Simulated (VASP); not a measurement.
# TaTeS in VASP: notebook

TaTeS is run at these levels: PBE; tasks: single point.

Program: VASP 6.6.1. These are calculated values, not measurements. Logs are shortened: lines on timing, memory, paths and dates and some standing lists are left out, and cuts for length are marked.

## Step 1: The cell of the first run

The cell holds a sheet with vacuum, 3 atoms: a = 3.542 Å, b = 3.542 Å, c = 30.664 Å, α = 90.00°, β = 90.00°, γ = 120.00°.

## Step 2: Single point, PBE

INCAR reads:

```
SYSTEM = TaTeS
PREC = Accurate ; ENCUT = 400
EDIFF = 1E-6 ; ISMEAR = 0
SIGMA = 0.1 ; LREAL = .FALSE.
LASPH = .TRUE. ; NELM = 120
ALGO = Normal ; ISIF = 2
LWAVE = .FALSE. ; LCHARG = .FALSE.
LDIPOL = .TRUE. ; IDIPOL = 3
DIPOL = 0.5 0.5 0.291 ; GGA = PE
NBANDS = 18 ; GGA_COMPAT = .FALSE.
NELMDL = -8
```

KPOINTS reads:

```
regular mesh
0
G
  18 18 1
  0 0 0
```

POSCAR reads:

```
TaTeS
1.0
    3.5423686128     -0.0000000029      0.0000000000
   -1.7711843039      3.0677812097      0.0000000000
    0.0000000000      0.0000000000     30.6641228800
Ta Te S
1 1 1
Direct
    0.0000000000      0.0000000000      0.2855264993
    0.6666666667      0.3333333333      0.3486094821
    0.3333333333      0.6666666667      0.2399147817
```

Potentials or basis: VASP PAW PBE potentials, release 64 (Ta_pv, Te, S).

Launch:

```
$ cat potpaw_PBE.64/Ta_pv/POTCAR potpaw_PBE.64/Te/POTCAR potpaw_PBE.64/S/POTCAR > POTCAR
$ mpirun -np 1 vasp_std > vasp.out
```

OUTCAR:

```text
SYSTEM = TaTeS
   PREC = Accurate
   ENCUT = 400
   EDIFF = 1E-6
   ISMEAR = 0
   LREAL = .FALSE.
   LASPH = .TRUE.
   NELM = 120
   ISIF = 2
   GGA = PE
   NELMDL = -8

 ion  position               nearest neighbor table
   1  0.000  0.000  0.286-   3 2.48   3 2.48   3 2.48   2 2.82   2 2.82   2 2.82
   2  0.667  0.333  0.349-   1 2.82   1 2.82   1 2.82
   3  0.333  0.667  0.240-   1 2.48   1 2.48   1 2.48

  LATTYP: Found a hexagonal cell.
 ALAT       =     3.5423686128
 C/A-ratio  =     8.6563896172

  Lattice vectors:

 A1 = (   3.5423686128,  -0.0000000029,   0.0000000000)
 A2 = (  -1.7711843039,   3.0677812097,   0.0000000000)
 A3 = (   0.0000000000,   0.0000000000,  30.6641228800)

Analysis of symmetry for initial positions (statically):
=====================================================================
 Subroutine PRICEL returns:
 Original cell was already a primitive cell.

 Routine SETGRP: Setting up the symmetry group for a
 hexagonal supercell.

 Subroutine GETGRP returns: Found  6 space group operations
 (whereof  6 operations were pure point group operations)
 out of a pool of 24 trial point group operations.

The static configuration has the point symmetry C_3v.

Analysis of symmetry for dynamics (positions and initial velocities):
=====================================================================
 Subroutine PRICEL returns:
 Original cell was already a primitive cell.

 Routine SETGRP: Setting up the symmetry group for a
 hexagonal supercell.

 Subroutine GETGRP returns: Found  6 space group operations
 (whereof  6 operations were pure point group operations)
 out of a pool of 24 trial point group operations.

The dynamic configuration has the point symmetry C_3v.

 Subroutine INISYM returns: Found  6 space group operations
 (whereof  6 operations are pure point group operations),
 and found     1 'primitive' translations

----------------------------------------------------------------------------------------

                                     Primitive cell

  volume of cell :     333.2335

  direct lattice vectors                    reciprocal lattice vectors
     3.542368613 -0.000000003  0.000000000     0.282296991  0.162984243  0.000000000
    -1.771184304  3.067781210  0.000000000     0.000000000  0.325968487  0.000000000
     0.000000000  0.000000000 30.664122880     0.000000000  0.000000000  0.032611401

  length of vectors
     3.542368613  3.542368613 30.664122880     0.325968487  0.325968487  0.032611401

  position of ions in fractional coordinates (direct lattice)
     0.000000000  0.000000000  0.285526499
     0.666666667  0.333333333  0.348609482
     0.333333333  0.666666667  0.239914782

  ion indices of the primitive-cell ions
   primitive index   ion index
                 1           1
                 2           2
                 3           3

----------------------------------------------------------------------------------------

 KPOINTS: regular mesh

Automatic generation of k-mesh.
 Grid dimensions read from file:
 generate k-points for:   18   18    1

 Generating k-lattice:

  Cartesian coordinates                     Fractional coordinates (reciprocal lattice)
     0.015683166  0.009054680  0.000000000     0.055555556  0.000000000  0.000000000
     0.000000000  0.018109360  0.000000000    -0.000000000  0.055555556  0.000000000
     0.000000000  0.000000000  0.032611401     0.000000000  0.000000000  1.000000000

  Length of vectors
     0.018109360  0.018109360  0.032611401

  Shift w.r.t. Gamma in fractional coordinates (k-lattice)
     0.000000000  0.000000000  0.000000000

 Subroutine IBZKPT returns following result:
 ===========================================

 Found     37 irreducible k-points:

 Following reciprocal coordinates:
            Coordinates               Weight
  0.000000  0.000000  0.000000      1.000000
  0.055556  0.000000  0.000000      6.000000
  0.111111  0.000000  0.000000      6.000000
  0.166667  0.000000  0.000000      6.000000
  0.222222  0.000000  0.000000      6.000000
  0.277778  0.000000  0.000000      6.000000
[... 16 lines left out ...]
  0.333333  0.111111  0.000000     12.000000
  0.388889  0.111111  0.000000     12.000000
 [... further k-points ...]
   k-points           NKPTS =     37   k-points in BZ     NKDIM =     37   number of bands    NBANDS=     18
   number of dos      NEDOS =    301   number of ions     NIONS =      3
   total plane-waves  NPLWV = 115200
   dimension x,y,z NGX =    24 NGY =   24 NGZ =  200
   dimension x,y,z NGXF=    48 NGYF=   48 NGZF=  400
   ions per type =               1   1   1
   NGX,Y,Z   is equivalent  to a cutoff of  11.26, 11.26, 10.84 a.u.
   NGXF,Y,Z  is equivalent  to a cutoff of  22.53, 22.53, 21.69 a.u.
 SYSTEM =  TaTeS
   PREC   = accura    normal or accurate (medium, high low for compatibility)
   ISTART =      0    job   : 0-new  1-cont  2-samecut
   ICHARG =      2    charge: 1-file 2-atom 10-const
   ISPIN  =      1    spin polarized calculation?
   LNONCOLLINEAR =      F non collinear calculations
   LSORBIT =      F    spin-orbit coupling
   LASPH  =      T    aspherical Exc in radial PAW
   ENCUT  =  400.0 eV  29.40 Ry    5.42 a.u.   5.78  5.78 50.01*2*pi/ulx,y,z
   NELM   =    120;   NELMIN=  2; NELMDL= -8     # of ELM steps
   EDIFF  = 0.1E-05   stopping-criterion for ELM
   LREAL  =      F    real-space projection
   EDIFFG = 0.1E-04   stopping-criterion for IOM
   NSW    =      0    number of steps for IOM
   IBRION =     -1    ionic relax: 0-MD 1-quasi-New 2-CG
   NFREE  =      0    steps in history (QN), initial steepest desc. (CG)
   ISIF   =      2    stress and relaxation
   ISYM   =      2    0-nonsym 1-usesym 2-fastsym
   POTIM  = 0.5000    time-step for ionic-motion
   TEBEG  =    0.0;   TEEND  =   0.0 temperature during run
   PSTRESS=    0.0 pullay stress
   NELECT =      23.0000    total number of electrons
   NUPDOWN=      -1.0000    fix difference up-down
   EMIN   =  10.00;   EMAX   =-10.00  energy-range for DOS
   EFERMI =   0.00;   METHOD = LEGACY
   ISMEAR =     0;   SIGMA  =   0.10  broadening in eV -4-tet -1-fermi 0-gaus
   EFERMI_NEDOS =   21; number of points for ismear=-14 and -15
   IALGO  =     38    algorithm
   IMIX   =      4    mixing-type and parameters
     AMIX     =   0.40;   BMIX     =  1.00
     AMIX_MAG =   1.60;   BMIX_MAG =  1.00
  volume/ion in A,a.u.               =     111.08       749.59
  Fermi-wavevector in a.u.,A,eV,Ry     =   0.671534  1.269015  6.135651  0.450958
  Thomas-Fermi vector in A             =   1.747382
   LORBIT       =      0    0 simple, 1 ext, 2 COOP (PROOUT), +10 PAW based schemes
   GGA     = PE    functional components
   LHFCALC =     F    Hartree Fock is set to
   AEXX    =    0.0000 exact exchange contribution
   IVDW    =     0    specifies the selected vdW correction
   LEPSILON=     F    determine dielectric tensor
   LRPA    =     F    only Hartree local field effects (RPA)
 non-spin polarized calculation
 Gauss-broadening in eV      SIGMA  =   0.10
  energy-cutoff  :      400.00
  volume of cell :      333.23
 maximum number of plane-waves:      6088
 NGX is ok and might be reduce to    24

 number of electron      23.0000004 magnetization

 dipolmoment           0.000000      0.000000     -0.047823 electrons x Angstroem

 Free energy of the ion-electron system (eV)
  ---------------------------------------------------
  ext. energy  EPLUGINS =         0.00000000
  ---------------------------------------------------
  free energy    TOTEN  =       -20.99502318 eV

  energy without entropy =      -20.98355062  energy(sigma->0) =      -20.98928690

 E-fermi :  -2.2850     XC(G=0):  -2.5231

 val. band max:       -2.3148556905   @ k =   0.1667   0.0000   0.0000
 cond. band min:      -2.2694841634   @ k =   0.1667   0.0556   0.0000
 fundamental gap:      0.0453715270
 Fermi energy:        -2.2850009846

 k-point     1 :       0.0000    0.0000    0.0000
  band No.  band energies     occupation
      1     -37.5872      2.00000
      2     -37.5872      2.00000
      3     -37.5656      2.00000
      4     -16.4051      2.00000
      5     -14.8193      2.00000
      6      -8.1617      2.00000
[... 10 lines left out ...]
     17       1.6943      0.00000
     18       1.9259      0.00000

 k-point     2 :       0.0556    0.0000    0.0000
  band No.  band energies     occupation
      1     -37.5920      2.00000
      2     -37.5883      2.00000
      3     -37.5647      2.00000
      4     -16.3713      2.00000
      5     -14.7956      2.00000
      6      -8.1153      2.00000
[... 10 lines left out ...]
     17       1.6467      0.00000
     18       2.0119      0.00000

 k-point     3 :       0.1111    0.0000    0.0000
  band No.  band energies     occupation
      1     -37.6058      2.00000
      2     -37.5915      2.00000
      3     -37.5620      2.00000
      4     -16.2740      2.00000
      5     -14.7235      2.00000
      6      -7.9803      2.00000
[... 10 lines left out ...]
     17       1.5454      0.00000
     18       2.1923      0.00000

 k-point     4 :       0.1667    0.0000    0.0000
  band No.  band energies     occupation
      1     -37.6267      2.00000
      2     -37.5964      2.00000
      3     -37.5580      2.00000
      4     -16.1253      2.00000
      5     -14.6009      2.00000
      6      -7.7742      2.00000
[... 375 lines left out ...]
      4     -15.5520      2.00000
      5     -13.8455      2.00000
      6      -7.6669      2.00000
[... 10 lines left out ...]
     17       2.8632      0.00000
     18       3.2813      0.00000

 k-point    23 :       0.3333    0.1111    0.0000
  band No.  band energies     occupation
      1     -37.7216      2.00000
      2     -37.6301      2.00000
      3     -37.5380      2.00000
      4     -15.4352      2.00000
      5     -13.5687      2.00000
      6      -8.0457      2.00000
[... 10 lines left out ...]
     17       2.6543      0.00000
     18       3.5246      0.00000

 k-point    24 :       0.3889    0.1111    0.0000
  band No.  band energies     occupation
      1     -37.7331      2.00000
      2     -37.6341      2.00000
      3     -37.5355      2.00000
      4     -15.3629      2.00000
      5     -13.3498      2.00000
      6      -8.3977      2.00000
[... 10 lines left out ...]
     17       2.7825      0.00000
     18       3.3304      0.00000

 [... further k-points ...]

------------------------ aborting loop because EDIFF is reached ----------------------------------------

 vacuum level on the upper side and lower side of the slab       (xc-potential included)        -0.396         0.384

  FORCE on cell =-STRESS in cart. coord.  units (eV):
  Direction    XX          YY          ZZ          XY          YZ          ZX
  --------------------------------------------------------------------------------------
  -------------------------------------------------------------------------------------
  Total       -0.0034293     -0.0034293      0.0300254      0.0000000      0.0000000      0.0000000
  in kB       -0.0164880     -0.0164880      0.1443615      0.0000000      0.0000000      0.0000000
  external PRESSURE =       0.0371285 kB  Pullay stress =       0.0000000 kB

 VOLUME and BASIS-vectors are now :
 -----------------------------------------------------------------------------
  energy-cutoff  :      400.00
  volume of cell :      333.23
      direct lattice vectors                 reciprocal lattice vectors
     3.542368613 -0.000000003  0.000000000     0.282296991  0.162984243  0.000000000
    -1.771184304  3.067781210  0.000000000     0.000000000  0.325968487  0.000000000
     0.000000000  0.000000000 30.664122880     0.000000000  0.000000000  0.032611401

 POSITION                                       TOTAL-FORCE (eV/Angst)
 -----------------------------------------------------------------------------------
      0.00000      0.00000      8.75542         0.000000     -0.000000     -0.009753
      1.77118      1.02259     10.68980        -0.000000     -0.000000      0.019247
      0.00000      2.04519      7.35678         0.000000      0.000000     -0.009493
 -----------------------------------------------------------------------------------
    total drift:                                0.000000      0.000000     -0.000176

  FREE ENERGIE OF THE ION-ELECTRON SYSTEM (eV)
  ---------------------------------------------------
  free  energy   TOTEN  =       -20.9950231755 eV

  energy  without entropy=      -20.9835506249  energy(sigma->0) =      -20.98928690

 vacuum level on the upper side and lower side of the slab         1.853         2.650
```

It took 3.9 min on 1 thread of Intel Xeon (Emerald Rapids), shared host; peak memory 0.42 GiB.

What came out:

- Free energy: -20.9950 eV
- Largest force: 0.019 eV/Å
- Band gap on the k mesh: zero (an odd number of electrons rules out a gap without spin polarisation)

Forces on the atoms (eV/Å):
```
Ta   0.000  0.000 -0.010
Te   0.000  0.000  0.019
S    0.000  0.000 -0.009
```

Caveat: spin-orbit coupling is left out, which moves the levels of the heavy elements; an odd number of electrons without spin polarisation forces a metal; a magnetic or distorted state may lie lower.

(Continued in part 2 of 2.)

The gap in the log of VASP goes by the Fermi energy; the results here count the filled bands.